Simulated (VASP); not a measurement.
**BaO: single point with PBEsol**

The system is BaO.

```
Ba O
1.0
     0.00000    2.75891    2.75891
     2.75891    0.00000    2.75891
     2.75891    2.75891    0.00000
Ba O
1 1
Direct
  0.00000 0.00000 0.00000
  0.50000 0.50000 0.50000
```

```
Program             : VASP 6.6.1
Task                : single point
Functional          : PBEsol
Potentials or basis : VASP PAW PBE potentials, release 64 (Ba_sv, O)
Cutoff              : 600 eV
k mesh              : 8 × 8 × 8
Occupations         : gaussian, width 0.01 eV
Spin                : no spin polarisation
```

```yaml
Pressure: 0.6 GPa
Band_gap_on_the_k_mesh: 1.83 eV
```

Levels at points of the mesh, in eV from the valence-band top:
```csv
k point,band 6,band 7,band 8,band 9,band 10,band 11
"(0.00, 0.00, 0.00)",-0.38,-0.38,-0.38,3.41,4.63,4.63
"(0.50, 0.00, 0.00)",-2.10,-1.56,-1.56,4.87,7.18,7.18
"(0.50, 0.50, 0.00)",-0.18,-0.18,0.00,1.83,5.97,8.95
```

It used 15 s of CPU time on 1 thread of Intel Xeon 6975P-C, with other jobs on the host.

Caveat: the PAW data sets were made with another functional, which shifts forces and pressure a little; spin-orbit coupling is left out, which moves the levels of the heavy elements. A k mesh can miss the band edges.
